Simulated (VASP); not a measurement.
# Cr (Im-3m) in VASP: single point with PBE

Aim: the single point of Cr with PBE.

Program: VASP 6.6.1. These are calculated values, not measurements. Logs are shortened: lines on timing, memory, paths and dates and some standing lists are left out, and cuts for length are marked.

## Step 1: The cell of the first run

The structure is cubic, space group Im-3m (No. 229). The conventional cell has a = 2.884 Å, b = 2.884 Å, c = 2.884 Å, α = 90.00°, β = 90.00°, γ = 90.00°. Within 3.3 Å of Cr (site symmetry m-3m) lie 14 Cr at 2.50 to 2.88 Å.

## Step 2: Single point, PBE, collinear spin, antiferromagnetic start

The input, INCAR:

```
  PREC = Accurate
  ENCUT = 500
  EDIFF = 1E-6
  ISMEAR = -1
  SIGMA = 0.1
  LREAL = False
  LASPH = True
  NELM = 200
  ALGO = Normal
  ISIF = 2
  LWAVE = False
  LCHARG = False
  ISPIN = 2
  MAGMOM = 3 -3
  LORBIT = 11
  LMAXMIX = 4
  GGA = PE
  NBANDS = 23
  GGA_COMPAT = False
```

The input, KPOINTS:

```
regular mesh
0
Gamma
  11 11 7
```

The input, POSCAR:

```
Cr
1.0
   -1.4419500000      1.4419500000      1.4419500000
    1.4419500000     -1.4419500000      1.4419500000
    2.8839000000      2.8839000000      0.0000000000
Cr
2
Direct
    0.0000000000      0.0000000000      0.0000000000
    0.5000000000      0.5000000000      0.5000000000
```

Potentials or basis: VASP PAW PBE potentials, release 64 (Cr_pv).

Run with:

```sh
> cat potpaw_PBE.64/Cr_pv/POTCAR > POTCAR
> mpirun -np 1 vasp_std > vasp.out
```

OUTCAR:

```text
PREC = Accurate
   ENCUT = 500
   EDIFF = 1E-6
   ISMEAR = -1
   LREAL = False
   LASPH = True
   NELM = 200
   ISIF = 2
   ISPIN = 2
   LORBIT = 11
   GGA = PE

 ion  position               nearest neighbor table
   1  0.000  0.000  0.000-   2 2.50   2 2.50   2 2.50   2 2.50   2 2.88   2 2.88   2 2.88   2 2.88

   2  0.500  0.500  0.500-   1 2.50   1 2.50   1 2.50   1 2.50   1 2.88   1 2.88   1 2.88   1 2.88

  LATTYP: Found a base centered orthorhombic cell.
 ALAT       =     2.8839000000
 B/A-ratio  =     1.4142135624
 C/A-ratio  =     1.4142135624

  Lattice vectors:

 A1 = (  -1.4419500000,   1.4419500000,   1.4419500000)
 A2 = (   1.4419500000,  -1.4419500000,   1.4419500000)
 A3 = (   2.8839000000,   2.8839000000,   0.0000000000)

Analysis of symmetry for initial positions (statically):
=====================================================================
 Subroutine PRICEL returns following result:

  LATTYP: Found a body centered cubic cell.
 ALAT       =     2.8839000000

  Lattice vectors:

 A1 = (  -1.4419500000,   1.4419500000,  -1.4419500000)
 A2 = (  -1.4419500000,  -1.4419500000,   1.4419500000)
 A3 = (   1.4419500000,   1.4419500000,   1.4419500000)

   2 primitive cells build up your supercell.

 Routine SETGRP: Setting up the symmetry group for a
 base centered orthorhombic supercell.

 Subroutine GETGRP returns: Found  8 space group operations
 (whereof  8 operations were pure point group operations)
 out of a pool of  8 trial point group operations.

The static configuration has the point symmetry D_2h.

Analysis of symmetry for dynamics (positions and initial velocities):
=====================================================================
 Subroutine PRICEL returns following result:

  LATTYP: Found a body centered cubic cell.
 ALAT       =     2.8839000000

  Lattice vectors:

 A1 = (  -1.4419500000,   1.4419500000,  -1.4419500000)
 A2 = (  -1.4419500000,  -1.4419500000,   1.4419500000)
 A3 = (   1.4419500000,   1.4419500000,   1.4419500000)

   2 primitive cells build up your supercell.

 Routine SETGRP: Setting up the symmetry group for a
 base centered orthorhombic supercell.

 Subroutine GETGRP returns: Found  8 space group operations
 (whereof  8 operations were pure point group operations)
 out of a pool of  8 trial point group operations.

The dynamic configuration has the point symmetry D_2h.

Analysis of structural, dynamic, and magnetic symmetry:
=====================================================================
 Subroutine PRICEL returns following result:

  LATTYP: Found a body centered cubic cell.
 ALAT       =     2.8839000000

  Lattice vectors:

 A1 = (  -1.4419500000,   1.4419500000,  -1.4419500000)
 A2 = (  -1.4419500000,  -1.4419500000,   1.4419500000)
 A3 = (   1.4419500000,   1.4419500000,   1.4419500000)

   2 primitive cells build up your supercell.

 Routine SETGRP: Setting up the symmetry group for a
 base centered orthorhombic supercell.

 Subroutine GETGRP returns: Found  8 space group operations
 (whereof  8 operations were pure point group operations)
 out of a pool of  8 trial point group operations.

The overall configuration has the point symmetry D_2h.

 Subroutine INISYM returns: Found  8 space group operations
 (whereof  8 operations are pure point group operations),
 and found     2 'primitive' translations

----------------------------------------------------------------------------------------

                                     Primitive cell

  volume of cell :      11.9925

  direct lattice vectors                    reciprocal lattice vectors
    -1.441950000  1.441950000 -1.441950000    -0.346752661  0.346752661  0.000000000
    -1.441950000 -1.441950000  1.441950000    -0.346752661  0.000000000  0.346752661
     1.441950000  1.441950000  1.441950000     0.000000000  0.346752661  0.346752661

  length of vectors
     2.497530662  2.497530662  2.497530662     0.490382316  0.490382316  0.490382316

  position of ions in fractional coordinates (direct lattice)
     0.000000000  0.000000000  0.000000000

  ion indices of the primitive-cell ions
   primitive index   ion index
                 1           1

----------------------------------------------------------------------------------------

 KPOINTS: regular mesh

Automatic generation of k-mesh.
 Grid dimensions read from file:
 generate k-points for:   11   11    7

 Generating k-lattice:

  Cartesian coordinates                     Fractional coordinates (reciprocal lattice)
    -0.015761485  0.015761485  0.031522969     0.090909091  0.000000000  0.000000000
     0.015761485 -0.015761485  0.031522969     0.000000000  0.090909091  0.000000000
     0.024768047  0.024768047  0.000000000     0.000000000  0.000000000  0.142857143

  Length of vectors
     0.038607595  0.038607595  0.035027308

  Shift w.r.t. Gamma in fractional coordinates (k-lattice)
     0.000000000  0.000000000  0.000000000

 Subroutine IBZKPT returns following result:
 ===========================================

 Found    144 irreducible k-points:

 Following reciprocal coordinates:
            Coordinates               Weight
  0.000000  0.000000  0.000000      1.000000
  0.090909  0.000000  0.000000      4.000000
  0.181818  0.000000  0.000000      4.000000
  0.272727  0.000000  0.000000      4.000000
  0.363636  0.000000  0.000000      4.000000
  0.454545  0.000000  0.000000      4.000000
[... 16 lines left out ...]
 -0.272727  0.181818  0.000000      4.000000
 -0.181818  0.181818  0.000000      2.000000
 [... further k-points ...]
   k-points           NKPTS =    144   k-points in BZ     NKDIM =    144   number of bands    NBANDS=     23
   number of dos      NEDOS =    301   number of ions     NIONS =      2
   total plane-waves  NPLWV =   9720
   dimension x,y,z NGX =    18 NGY =   18 NGZ =   30
   dimension x,y,z NGXF=    36 NGYF=   36 NGZF=   60
   ions per type =               2
   NGX,Y,Z   is equivalent  to a cutoff of  11.98, 11.98, 12.23 a.u.
   NGXF,Y,Z  is equivalent  to a cutoff of  23.96, 23.96, 24.46 a.u.
 SYSTEM =  unknown system
   PREC   = accura    normal or accurate (medium, high low for compatibility)
   ISTART =      0    job   : 0-new  1-cont  2-samecut
   ICHARG =      2    charge: 1-file 2-atom 10-const
   ISPIN  =      2    spin polarized calculation?
   LNONCOLLINEAR =      F non collinear calculations
   LSORBIT =      F    spin-orbit coupling
   LASPH  =      T    aspherical Exc in radial PAW
   ENCUT  =  500.0 eV  36.75 Ry    6.06 a.u.   4.55  4.55  7.44*2*pi/ulx,y,z
   NELM   =    200;   NELMIN=  2; NELMDL= -5     # of ELM steps
   EDIFF  = 0.1E-05   stopping-criterion for ELM
   LREAL  =      F    real-space projection
   EDIFFG = 0.1E-04   stopping-criterion for IOM
   NSW    =      0    number of steps for IOM
   IBRION =     -1    ionic relax: 0-MD 1-quasi-New 2-CG
   NFREE  =      0    steps in history (QN), initial steepest desc. (CG)
   ISIF   =      2    stress and relaxation
   ISYM   =      2    0-nonsym 1-usesym 2-fastsym
   POTIM  = 0.5000    time-step for ionic-motion
   TEBEG  =    0.0;   TEEND  =   0.0 temperature during run
   PSTRESS=    0.0 pullay stress
   NELECT =      24.0000    total number of electrons
   NUPDOWN=      -1.0000    fix difference up-down
   EMIN   =  10.00;   EMAX   =-10.00  energy-range for DOS
   EFERMI =   0.00;   METHOD = LEGACY
   ISMEAR =    -1;   SIGMA  =   0.10  broadening in eV -4-tet -1-fermi 0-gaus
   EFERMI_NEDOS =   21; number of points for ismear=-14 and -15
   IALGO  =     38    algorithm
   IMIX   =      4    mixing-type and parameters
     AMIX     =   0.40;   BMIX     =  1.00
     AMIX_MAG =   1.60;   BMIX_MAG =  1.00
  volume/ion in A,a.u.               =      11.99        80.93
  Fermi-wavevector in a.u.,A,eV,Ry     =   1.637439  3.094310 36.480015  2.681205
  Thomas-Fermi vector in A             =   2.728578
   LORBIT       =     11    0 simple, 1 ext, 2 COOP (PROOUT), +10 PAW based schemes
   GGA     = PE    functional components
   LHFCALC =     F    Hartree Fock is set to
   AEXX    =    0.0000 exact exchange contribution
   IVDW    =     0    specifies the selected vdW correction
   LEPSILON=     F    determine dielectric tensor
   LRPA    =     F    only Hartree local field effects (RPA)
 spin polarized calculation
  energy-cutoff  :      500.00
  volume of cell :       23.99
 maximum number of plane-waves:       633
   NGX =  9   NGY =  9   NGZ = 15

 number of electron      24.0000012 magnetization      -0.0000000

 number of electron      24.0000012 magnetization       0.0000000

 Free energy of the ion-electron system (eV)
  ---------------------------------------------------
  ext. energy  EPLUGINS =         0.00000000
  ---------------------------------------------------
  free energy    TOTEN  =       -19.02217921 eV

  energy without entropy =      -18.96730772  energy(sigma->0) =      -18.99474347

 E-fermi :  10.4164     XC(G=0): -13.4578

 val. band max:       10.4124539240   @ k =  -0.3636   0.2727   0.0000
 cond. band min:      10.4190705586   @ k =  -0.1818   0.1818   0.1429
 fundamental gap:      0.0066166346
 Fermi energy:        10.4164117582

 spin component 1

 k-point     1 :       0.0000    0.0000    0.0000
  band No.  band energies     occupation
      1     -33.1454      1.00000
      2     -32.5914      1.00000
      3     -32.3378      1.00000
      4     -32.3337      1.00000
      5     -32.3335      1.00000
      6     -32.3330      1.00000
[... 613 lines left out ...]
     22      26.8327      0.00000
     23      27.7065      0.00000

 [... further k-points ...]

 spin component 2

 k-point     1 :       0.0000    0.0000    0.0000
  band No.  band energies     occupation
      1     -33.1454      1.00000
      2     -32.5914      1.00000
      3     -32.3378      1.00000
      4     -32.3337      1.00000
      5     -32.3335      1.00000
      6     -32.3330      1.00000
[... 613 lines left out ...]
     22      26.8327      0.00000
     23      27.7065      0.00000

 [... further k-points ...]
[... 5 lines left out ...]
  --------------------------------------------------------------------------------------
  -------------------------------------------------------------------------------------
  Total       -1.3674792     -1.3674792     -1.3775017     -0.0103771      0.0000000     -0.0000000
  in kB      -91.3462522    -91.3462522    -92.0157417     -0.6931777      0.0000000     -0.0000000
  external PRESSURE =     -91.5694154 kB  Pullay stress =       0.0000000 kB

 VOLUME and BASIS-vectors are now :
 -----------------------------------------------------------------------------
  energy-cutoff  :      500.00
  volume of cell :       23.99
      direct lattice vectors                 reciprocal lattice vectors
    -1.441950000  1.441950000  1.441950000    -0.173376331  0.173376331  0.346752661
     1.441950000 -1.441950000  1.441950000     0.173376331 -0.173376331  0.346752661
     2.883900000  2.883900000  0.000000000     0.173376331  0.173376331  0.000000000

 POSITION                                       TOTAL-FORCE (eV/Angst)
 -----------------------------------------------------------------------------------
      0.00000      0.00000      0.00000        -0.000000      0.000000     -0.000000
      1.44195      1.44195      1.44195         0.000000     -0.000000      0.000000
 -----------------------------------------------------------------------------------
    total drift:                               -0.000000      0.000000     -0.000000

  FREE ENERGIE OF THE ION-ELECTRON SYSTEM (eV)
  ---------------------------------------------------
  free  energy   TOTEN  =       -19.0221792129 eV

  energy  without entropy=      -18.9673077171  energy(sigma->0) =      -18.99474347

 total charge

# of ion       s       p       d       tot
------------------------------------------
    1        0.427   6.383   4.167  10.978
    2        0.427   6.383   4.167  10.978
--------------------------------------------------
tot          0.854  12.767   8.335  21.956

 magnetization (x)

# of ion       s       p       d       tot
------------------------------------------
    1        0.000   0.000   0.000   0.000
    2       -0.000  -0.000  -0.000  -0.000
--------------------------------------------------
tot          0.000   0.000   0.000   0.000
```

Run time: 4 min. Hardware: 1 thread of Intel Xeon 8259CL, shared host; peak memory 0.21 GiB.

Results:

| Item | Value |
| --- | --- |
| Free energy | -19.0222 eV |
| Pressure | -9.2 GPa |
| Band gap on the k mesh | zero (filled and empty bands overlap) |
| Net moment | 0.00 μB per cell |
| Valence electrons inside the program's atomic spheres | Cr 10.98 |

Stress tensor (GPa, compression positive):
```
-9.13 -0.07  0.00
-0.07 -9.13  0.00
 0.00  0.00 -9.20
```

Caveat: the cell stands under tension; an empty level that is flat over the whole mesh can mark a ghost state of the potentials, or a narrow d or f band; the moments typed at the start vanished in this run.
